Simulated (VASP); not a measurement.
# Zr2PdN4 (I4/mmm) in VASP: a series of runs

The runs below take Zr2PdN4 through single point, with PBE.

All numbers are computed with VASP 6.6.1; they aren't measurements. Logs are shortened: lines on timing, memory, paths and dates and some standing lists are left out, and cuts for length are marked.

## Step 1: The cell of the first run

The structure is tetragonal, space group I4/mmm (No. 139). The conventional cell has a = 5.644 Å, b = 5.644 Å, c = 4.611 Å, α = 90.00°, β = 90.00°, γ = 90.00°. Within 3.1 Å of Zr (site symmetry -4m2) lie 2 Zr at 2.31 Å and 8 N at 2.34 Å and 4 Pd at 3.05 Å. Pd (site symmetry 4/mmm) has 12 N at 2.42 to 2.79 Å and 8 Zr at 3.05 Å within 3.2 Å. N (site symmetry m2m) has 4 N at 2.22 to 2.46 Å and 4 Zr at 2.34 Å and 3 Pd at 2.42 to 2.79 Å within 2.9 Å.

## Step 2: Single point, PBE

File INCAR:

```
PREC = Accurate ; ENCUT = 600
EDIFF = 1E-6 ; ISMEAR = 0
SIGMA = 0.1 ; LREAL = False
LASPH = True ; NELM = 120
ALGO = Normal ; ISIF = 2
LWAVE = False ; LCHARG = True
GGA = PE ; LELF = True
LVHAR = True ; NBANDS = 36
GGA_COMPAT = False
```

File KPOINTS:

```
regular mesh
0
Gamma
  6 6 6
```

File POSCAR:

```
Zr2PdN4
1.0
   -2.8218004163      2.8218004163      2.3055353819
    2.8218004163     -2.8218004163      2.3055353819
    2.8218004163      2.8218004163     -2.3055353819
Zr Pd N
2 1 4
Direct
    0.7500000000      0.2500000000      0.5000000000
    0.2500000000      0.7500000000      0.5000000000
    0.0000000000      0.0000000000      0.0000000000
    0.3030000000      0.3030000000      0.6060000000
    0.3030000000      0.6970000000      0.0000000000
    0.6970000000      0.6970000000      0.3940000000
    0.6970000000      0.3030000000      0.0000000000
```

Potentials or basis: VASP PAW PBE potentials, release 64 (Zr_sv, Pd, N).

Command:

```
$ cat potpaw_PBE.64/Zr_sv/POTCAR potpaw_PBE.64/Pd/POTCAR potpaw_PBE.64/N/POTCAR > POTCAR
$ mpirun -np 1 vasp_std > vasp.out
```

OUTCAR:

```text
PREC = Accurate
   ENCUT = 600
   EDIFF = 1E-6
   ISMEAR = 0
   LREAL = False
   LASPH = True
   NELM = 120
   ISIF = 2
   GGA = PE

 ion  position               nearest neighbor table
   1  0.750  0.250  0.500-   2 2.31   2 2.31   6 2.34   4 2.34   7 2.34   5 2.34   5 2.34   7 2.34
                             6 2.34   4 2.34   3 3.05   3 3.05   3 3.05   3 3.05
   2  0.250  0.750  0.500-   1 2.31   1 2.31   6 2.34   4 2.34   5 2.34   7 2.34   7 2.34   5 2.34
                             4 2.34   6 2.34   3 3.05   3 3.05   3 3.05   3 3.05
   3  0.000  0.000  0.000-   5 2.42   7 2.42   4 2.42   6 2.42   1 3.05   2 3.05   1 3.05   2 3.05
                             2 3.05   1 3.05   2 3.05   1 3.05
   4  0.303  0.303  0.606-   2 2.34   1 2.34   1 2.34   2 2.34   3 2.42
   5  0.303  0.697  0.000-   1 2.34   2 2.34   2 2.34   1 2.34   3 2.42
   6  0.697  0.697  0.394-   2 2.34   1 2.34   1 2.34   2 2.34   3 2.42
   7  0.697  0.303  0.000-   2 2.34   1 2.34   1 2.34   2 2.34   3 2.42

  LATTYP: Found a body centered tetragonal cell.
 ALAT       =     5.6436008326
 C/A-ratio  =     0.8170441001

  Lattice vectors:

 A1 = (  -2.8218004163,   2.8218004163,   2.3055353819)
 A2 = (   2.8218004163,  -2.8218004163,   2.3055353819)
 A3 = (   2.8218004163,   2.8218004163,  -2.3055353819)

Analysis of symmetry for initial positions (statically):
=====================================================================
 Subroutine PRICEL returns:
 Original cell was already a primitive cell.

 Routine SETGRP: Setting up the symmetry group for a
 body centered tetragonal supercell.

 Subroutine GETGRP returns: Found 16 space group operations
 (whereof 16 operations were pure point group operations)
 out of a pool of 16 trial point group operations.

The static configuration has the point symmetry D_4h.

Analysis of symmetry for dynamics (positions and initial velocities):
=====================================================================
 Subroutine PRICEL returns:
 Original cell was already a primitive cell.

 Routine SETGRP: Setting up the symmetry group for a
 body centered tetragonal supercell.

 Subroutine GETGRP returns: Found 16 space group operations
 (whereof 16 operations were pure point group operations)
 out of a pool of 16 trial point group operations.

The dynamic configuration has the point symmetry D_4h.

 Subroutine INISYM returns: Found 16 space group operations
 (whereof 16 operations are pure point group operations),
 and found     1 'primitive' translations

----------------------------------------------------------------------------------------

                                     Primitive cell

  volume of cell :      73.4318

  direct lattice vectors                    reciprocal lattice vectors
    -2.821800416  2.821800416  2.305535382     0.000000000  0.177191837  0.216869367
     2.821800416 -2.821800416  2.305535382     0.177191837  0.000000000  0.216869367
     2.821800416  2.821800416 -2.305535382     0.177191837  0.177191837  0.000000000

  length of vectors
     4.608753473  4.608753473  4.608753473     0.280052262  0.280052262  0.250587099

  position of ions in fractional coordinates (direct lattice)
     0.750000000  0.250000000  0.500000000
     0.250000000  0.750000000  0.500000000
     0.000000000  0.000000000  0.000000000
     0.303000000  0.303000000  0.606000000
     0.303000000  0.697000000  0.000000000
     0.697000000  0.697000000  0.394000000
     0.697000000  0.303000000  0.000000000

  ion indices of the primitive-cell ions
   primitive index   ion index
                 1           1
                 2           2
                 3           3
                 4           4
                 5           5
                 6           6
                 7           7

----------------------------------------------------------------------------------------

 KPOINTS: regular mesh

Automatic generation of k-mesh.
 Grid dimensions read from file:
 generate k-points for:    6    6    6

 Generating k-lattice:

  Cartesian coordinates                     Fractional coordinates (reciprocal lattice)
     0.000000000  0.029531973  0.036144895     0.166666667  0.000000000  0.000000000
     0.029531973  0.000000000  0.036144895     0.000000000  0.166666667  0.000000000
     0.029531973  0.029531973  0.000000000     0.000000000  0.000000000  0.166666667

  Length of vectors
     0.046675377  0.046675377  0.041764517

  Shift w.r.t. Gamma in fractional coordinates (k-lattice)
     0.000000000  0.000000000  0.000000000

 Subroutine IBZKPT returns following result:
 ===========================================

 Found     30 irreducible k-points:

 Following reciprocal coordinates:
            Coordinates               Weight
  0.000000  0.000000  0.000000      1.000000
  0.166667  0.000000 -0.000000      8.000000
  0.333333  0.000000 -0.000000      8.000000
  0.500000  0.000000 -0.000000      4.000000
[... 28 lines left out ...]
   IBRION =     -1    ionic relax: 0-MD 1-quasi-New 2-CG
   NFREE  =      0    steps in history (QN), initial steepest desc. (CG)
   ISIF   =      2    stress and relaxation
   ISYM   =      2    0-nonsym 1-usesym 2-fastsym
   POTIM  = 0.5000    time-step for ionic-motion
   TEBEG  =    0.0;   TEEND  =   0.0 temperature during run
   PSTRESS=    0.0 pullay stress
   NELECT =      54.0000    total number of electrons
   NUPDOWN=      -1.0000    fix difference up-down
   EMIN   =  10.00;   EMAX   =-10.00  energy-range for DOS
   EFERMI =   0.00;   METHOD = LEGACY
   ISMEAR =     0;   SIGMA  =   0.10  broadening in eV -4-tet -1-fermi 0-gaus
   EFERMI_NEDOS =   21; number of points for ismear=-14 and -15
   IALGO  =     38    algorithm
   IMIX   =      4    mixing-type and parameters
     AMIX     =   0.40;   BMIX     =  1.00
     AMIX_MAG =   1.60;   BMIX_MAG =  1.00
  volume/ion in A,a.u.               =      10.49        70.79
  Fermi-wavevector in a.u.,A,eV,Ry     =   1.477672  2.792395 29.708508  2.183514
  Thomas-Fermi vector in A             =   2.592047
   LORBIT       =      0    0 simple, 1 ext, 2 COOP (PROOUT), +10 PAW based schemes
   GGA     = PE    functional components
   LHFCALC =     F    Hartree Fock is set to
   AEXX    =    0.0000 exact exchange contribution
   IVDW    =     0    specifies the selected vdW correction
   LEPSILON=     F    determine dielectric tensor
   LRPA    =     F    only Hartree local field effects (RPA)
 non-spin polarized calculation
 Gauss-broadening in eV      SIGMA  =   0.10
  energy-cutoff  :      600.00
  volume of cell :       73.43
 maximum number of plane-waves:      2474
 NGX is ok and might be reduce to    40

 number of electron      54.0000002 magnetization

 Free energy of the ion-electron system (eV)
  ---------------------------------------------------
  ext. energy  EPLUGINS =         0.00000000
  ---------------------------------------------------
  free energy    TOTEN  =       -48.74174186 eV

  energy without entropy =      -48.71593000  energy(sigma->0) =      -48.72883593

 E-fermi :  10.2820     XC(G=0): -12.9242

 val. band max:       10.2656809566   @ k =   0.5000   0.3333  -0.0000
 cond. band min:      10.3040350613   @ k =  -0.1667  -0.3333   0.1667
 fundamental gap:      0.0383541047
 Fermi energy:        10.2819852933

 k-point     1 :       0.0000    0.0000    0.0000
  band No.  band energies     occupation
      1     -39.0632      2.00000
      2     -37.7392      2.00000
      3     -19.8951      2.00000
      4     -16.9334      2.00000
      5     -16.9334      2.00000
      6     -15.9439      2.00000
[... 28 lines left out ...]
     35      13.9916      0.00000
     36      14.8565      0.00000

 k-point     2 :       0.1667    0.0000   -0.0000
  band No.  band energies     occupation
      1     -38.9853      2.00000
      2     -37.8411      2.00000
      3     -19.5543      2.00000
      4     -16.8840      2.00000
      5     -16.8817      2.00000
      6     -16.0269      2.00000
[... 28 lines left out ...]
     35      14.6170      0.00000
     36      14.7957      0.00000
[... 817 lines left out ...]
     35      15.7126      0.00000
     36      16.1734      0.00000

 k-point    24 :      -0.1667   -0.3333    0.1667
  band No.  band energies     occupation
      1     -38.4525      2.00000
      2     -38.4449      2.00000
      3     -17.2215      2.00000
      4     -17.1879      2.00000
      5     -16.5716      2.00000
      6     -16.5711      2.00000
[... 28 lines left out ...]
     35      14.3895      0.00000
     36      15.6181      0.00000

 [... further k-points ...]

------------------------ aborting loop because EDIFF is reached ----------------------------------------

  FORCE on cell =-STRESS in cart. coord.  units (eV):
  Direction    XX          YY          ZZ          XY          YZ          ZX
  --------------------------------------------------------------------------------------
  -------------------------------------------------------------------------------------
  Total       -0.7701749     -0.7701749     36.1031346      0.0000000      0.0000000      0.0000000
  in kB      -16.8041114    -16.8041114    787.7186428      0.0000000      0.0000000      0.0000000
  external PRESSURE =     251.3701400 kB  Pullay stress =       0.0000000 kB

 VOLUME and BASIS-vectors are now :
 -----------------------------------------------------------------------------
  energy-cutoff  :      600.00
  volume of cell :       73.43
      direct lattice vectors                 reciprocal lattice vectors
    -2.821800416  2.821800416  2.305535382     0.000000000  0.177191837  0.216869367
     2.821800416 -2.821800416  2.305535382     0.177191837  0.000000000  0.216869367
     2.821800416  2.821800416 -2.305535382     0.177191837  0.177191837  0.000000000

 POSITION                                       TOTAL-FORCE (eV/Angst)
 -----------------------------------------------------------------------------------
      0.00000      2.82180      1.15277         0.000000      0.000000      0.000000
      2.82180      0.00000      1.15277         0.000000      0.000000      0.000000
      0.00000      0.00000      0.00000         0.000000      0.000000      0.000000
      1.71001      1.71001     -0.00000        -2.139462     -2.139462     -0.000000
      1.11179     -1.11179      2.30554         2.139462     -2.139462      0.000000
      1.11179      1.11179      2.30554         2.139462      2.139462      0.000000
     -1.11179      1.11179      2.30554        -2.139462      2.139462     -0.000000
 -----------------------------------------------------------------------------------
    total drift:                                0.000000      0.000000     -0.000000

  FREE ENERGIE OF THE ION-ELECTRON SYSTEM (eV)
  ---------------------------------------------------
  free  energy   TOTEN  =       -48.7417418591 eV

  energy  without entropy=      -48.7159300046  energy(sigma->0) =      -48.72883593
```

It took 4.5 min on 1 thread of Intel Xeon 8259CL, shared host; peak memory 0.29 GiB.

Results:

```yaml
Free_energy: -48.7417 eV
Pressure: 25.1 GPa
Largest_force: 3.026 eV/Å
Band_gap_on_the_k_mesh: zero (bands 27 and 28 overlap by 0.73 eV)
```

Forces on the atoms (eV/Å):
```
Zr   0.000  0.000  0.000
Zr   0.000  0.000  0.000
Pd   0.000  0.000  0.000
N   -2.139 -2.139  0.000
N    2.139 -2.139  0.000
N    2.139  2.139  0.000
N   -2.139  2.139  0.000
```

Stress tensor (GPa, compression positive):
```
-1.68  0.00  0.00
 0.00 -1.68  0.00
 0.00  0.00 78.77
```

Caveat: the stress differs along the axes, from -2 to 79 GPa; forces of over 1 eV/Å act on the atoms, so gaps and moduli don't describe the material at rest.

## Step 3: Single point, PBE

This run uses another cell than the first one, of 11.78 Å³/atom.

File INCAR:

```
SYSTEM = Zr2PdN4
PREC = Accurate ; ENCUT = 600
EDIFF = 1E-6 ; ISMEAR = 0
SIGMA = 0.1 ; LREAL = .FALSE.
LASPH = .TRUE. ; NELM = 120
ALGO = Normal ; ISIF = 2
LWAVE = .FALSE. ; LCHARG = .FALSE.
GGA = PE ; NBANDS = 36
GGA_COMPAT = .FALSE.
```

File KPOINTS:

```
regular mesh
0
G
  10 10 10
  0 0 0
```

File POSCAR:

```
Zr2PdN4
1.0
   -2.6136499968      2.6136499968      3.0184511949
    2.6136499968     -2.6136499968      3.0184511949
    2.6136499968      2.6136499968     -3.0184511949
Zr Pd N
2 1 4
Direct
    0.7500000000      0.2500000000      0.5000000000
    0.2500000000      0.7500000000      0.5000000000
    0.0000000000      0.0000000000      0.0000000000
    0.2681973954      0.2681973954      0.5363947907
    0.2681973954      0.7318026046      0.0000000000
    0.7318026046      0.7318026046      0.4636052093
    0.7318026046      0.2681973954      0.0000000000
```

Potentials or basis: VASP PAW PBE potentials, release 64 (Zr_sv, Pd, N).

Command:

```
$ cat potpaw_PBE.64/Zr_sv/POTCAR potpaw_PBE.64/Pd/POTCAR potpaw_PBE.64/N/POTCAR > POTCAR
$ mpirun -np 1 vasp_std > vasp.out
```

Wall time 15 min (1 thread of Intel Xeon 8259CL, shared host); peak memory 0.48 GiB.

It converged, with:

```
Free energy            : -57.0320 eV
Pressure               : 0.0 GPa
Largest force          : 0.016 eV/Å
Band gap on the k mesh : zero (bands 27 and 28 overlap by 0.35 eV)
```

Forces on the atoms (eV/Å):
```
Zr   0.000  0.000  0.000
Zr   0.000  0.000  0.000
Pd   0.000  0.000  0.000
N    0.011  0.011  0.000
N   -0.011  0.011  0.000
N   -0.011 -0.011  0.000
N    0.011 -0.011  0.000
```

Levels at points of the mesh, in eV from the Fermi level:
| k point | band 23 | band 24 | band 25 | band 26 | band 27 | band 28 | band 29 | band 30 | band 31 | band 32 |
| --- | --- | --- | --- | --- | --- | --- | --- | --- | --- | --- |
| (0.00, 0.00, 0.00) | -0.61 | -0.61 | -0.47 | -0.09 | -0.05 | 0.24 | 0.24 | 0.59 | 3.32 | 3.39 |
| (0.50, 0.00, 0.00) | -1.91 | -1.28 | -1.20 | -0.33 | -0.19 | 0.71 | 2.30 | 2.82 | 2.91 | 3.72 |
| (0.50, 0.50, 0.00) | -1.58 | -1.41 | -1.39 | -1.35 | -0.16 | 0.36 | 1.18 | 2.64 | 3.37 | 3.50 |
| (0.50, 0.50, 0.50) | -2.36 | -1.02 | -0.90 | -0.90 | 0.09 | 0.09 | 2.50 | 3.11 | 4.44 | 4.86 |

## Step 4: Single point, PBE, collinear spin

File INCAR:

```
SYSTEM = Zr2PdN4
PREC     = Accurate       ! precision mode
ENCUT    = 600            ! plane-wave cutoff, eV
EDIFF    = 1E-6           ! SCF threshold, eV
ISMEAR   = 0              ! smearing method
SIGMA    = 0.1            ! smearing width, eV
LREAL    = .False.        ! projectors in reciprocal space
LASPH    = .True.         ! aspherical terms in the spheres
NELM     = 200            ! most SCF steps
ALGO     = Normal         ! electronic algorithm
ISIF     = 2              ! what is computed and relaxed
LWAVE    = .False.        ! write WAVECAR
LCHARG   = .True.         ! write CHGCAR
ISPIN    = 2              ! spin polarisation
MAGMOM   = 0 0 1 0 0 0 0  ! initial moments
LORBIT   = 11             ! projections on sites
LMAXMIX  = 4              ! l up to which the mixer works
GGA      = PE             ! functional
LELF     = .True.         ! ELF
LVHAR    = .True.       
NBANDS   = 40             ! bands
GGA_COMPAT= .False.
```

File KPOINTS:

```
regular mesh
0
Gamma
  6 6 6
  0 0 0
```

File POSCAR:

```
Zr2PdN4
1.0
   -2.8218004163      2.8218004163      2.3055353819
    2.8218004163     -2.8218004163      2.3055353819
    2.8218004163      2.8218004163     -2.3055353819
Zr Pd N
2 1 4
Direct
    0.7500000000      0.2500000000      0.5000000000
    0.2500000000      0.7500000000      0.5000000000
    0.0000000000      0.0000000000      0.0000000000
    0.3030000000      0.3030000000      0.6060000000
    0.3030000000      0.6970000000      0.0000000000
    0.6970000000      0.6970000000      0.3940000000
    0.6970000000      0.3030000000      0.0000000000
```

Command:

```
$ cat potpaw_PBE.64/Zr_sv/POTCAR potpaw_PBE.64/Pd/POTCAR potpaw_PBE.64/N/POTCAR > POTCAR
$ mpirun -np 1 vasp_std > vasp.out
```

It took 9.6 min on 1 thread of Intel Xeon 8259CL, shared host; peak memory 0.39 GiB.

The run converged. Its results:

```
Free energy                                           : -48.7417 eV
Pressure                                              : 25.1 GPa
Largest force                                         : 3.026 eV/Å
Band gap on the k mesh                                : zero (filled and empty bands overlap)
Net moment                                            : 0.00 μB per cell
Valence electrons inside the program's atomic spheres : Zr 10.23; Pd 9.27; N 3.54
```

Forces in eV/Å, atoms in the order of the input:
```
Zr   0.000  0.000  0.000
Zr   0.000  0.000  0.000
Pd   0.000  0.000  0.000
N   -2.140 -2.140  0.000
N    2.140 -2.140  0.000
N    2.140  2.140  0.000
N   -2.140  2.140  0.000
```

Stress tensor (GPa, compression positive):
```
-1.71  0.00  0.00
 0.00 -1.71  0.00
 0.00  0.00 78.74
```

Levels at points of the mesh, in eV from the Fermi level:
Spin up:
```csv
k point,band 23,band 24,band 25,band 26,band 27,band 28,band 29,band 30,band 31,band 32
"(0.00, 0.00, 0.00)",-1.37,-1.37,-0.95,-0.95,-0.62,0.15,1.56,1.76,1.76,1.82
"(0.50, 0.00, 0.00)",-1.90,-1.74,-1.54,-0.54,0.38,0.49,0.91,2.53,3.21,3.58
"(0.50, 0.50, 0.00)",-1.74,-1.32,-1.04,-0.81,-0.45,0.21,0.23,0.51,2.25,3.18
"(0.50, 0.50, 0.50)",-2.62,-2.07,-1.84,-0.58,-0.58,0.45,0.45,2.34,2.85,3.39
```
Spin down:
| k point | band 24 | band 25 | band 26 | band 27 | band 28 | band 29 | band 30 | band 31 |
| --- | --- | --- | --- | --- | --- | --- | --- | --- |
| (0.00, 0.00, 0.00) | -1.37 | -0.95 | -0.95 | -0.62 | 0.15 | 1.56 | 1.76 | 1.76 |
| (0.50, 0.00, 0.00) | -1.74 | -1.54 | -0.54 | 0.38 | 0.49 | 0.91 | 2.53 | 3.21 |
| (0.50, 0.50, 0.00) | -1.32 | -1.04 | -0.81 | -0.45 | 0.21 | 0.23 | 0.51 | 2.25 |
| (0.50, 0.50, 0.50) | -2.07 | -1.84 | -0.58 | -0.58 | 0.45 | 0.45 | 2.34 | 2.85 |

Caveat: the stress differs along the axes, from -2 to 79 GPa; forces of over 1 eV/Å act on the atoms, so gaps and moduli don't describe the material at rest.

## Step 5: The runs side by side

| spin | cell | k mesh | gap on the mesh (eV) | pressure (GPa) | largest force (eV/Å) |
| --- | --- | --- | --- | --- | --- |
| off | a = 4.609 Å, angles 104.5, 104.5, 120.0°, 7 atoms, atomic positions A | 6 × 6 × 6 | none | 25.1 | 3.03 |
| off | a = 4.772 Å, angles 113.6, 113.6, 101.5°, 7 atoms, atomic positions B | 10 × 10 × 10 | none | 0.0 | 0.02 |
| collinear | a = 4.609 Å, angles 104.5, 104.5, 120.0°, 7 atoms, atomic positions A | 6 × 6 × 6 | none | 25.1 | 3.03 |

Alike in all rows: task single point; level PBE; potentials or basis VASP PAW PBE potentials, release 64 (Zr_sv, Pd, N); cutoff (eV) 600; smearing gaussian 0.1 eV.

Caveats: the stress differs along the axes, from -2 to 79 GPa (at least some runs); forces of over 1 eV/Å act on the atoms, so gaps and moduli don't describe the material at rest (at least some runs).

Absolute energies hang on the potentials; compare differences alone.

The gap in the log of VASP goes by the Fermi energy; the results here count the filled bands.